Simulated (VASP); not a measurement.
A run of VASP 6.6.1 is set up as follows.

File INCAR:

```
PREC = Accurate
ENCUT = 600
EDIFF = 1E-7
ISMEAR = 0
SIGMA = 0.1
LREAL = False
LASPH = True
NELM = 120
ALGO = Normal
ISIF = 3
LWAVE = False
LCHARG = False
GGA = PE
IBRION = 2
NSW = 50
EDIFFG = -0.003
GGA_COMPAT = False
NELMIN = 4
```

The input KPOINTS:

```
regular mesh
0
Gamma
  16 16 16
```

Contents of POSCAR:

```
HfC
1.0
    0.0000000000      2.3350497090      2.3350497090
    2.3350497090      0.0000000000      2.3350497090
    2.3350497090      2.3350497090      0.0000000000
Hf C
1 1
Direct
    0.5000000000      0.5000000000      0.5000000000
    0.0000000000      0.0000000000      0.0000000000
```

Potentials or basis: VASP PAW PBE potentials, release 64 (Hf_pv, C).

The run is started by

```bash
$ cat potpaw_PBE.64/Hf_pv/POTCAR potpaw_PBE.64/C/POTCAR > POTCAR
$ mpirun -np 1 vasp_std > vasp.out
```

Task: What does it give for the space group after relaxing (to 0.1 Å)?

Result: Fm-3m (No. 225).

Task: Predict the band gap on the k mesh.

Result: Zero (bands 7 and 8 overlap by 1.42 eV).

The path:
```csv
step,energy change (eV),largest force (eV/Å),pressure (GPa),volume (Å³)
1,0.0000,0.0000,-3.51,25.46
2,0.0081,0.0000,6.44,24.45
3,-0.0043,0.0000,-0.04,25.08
```

Caveat: spin-orbit coupling is left out, which moves the levels of the heavy elements.

Timing: the PBE cell relaxation behind this (2 atoms in its input) needed 2.2 min of wall time on one MPI rank of Intel Xeon 8481C. The host was shared, so the time is rough.
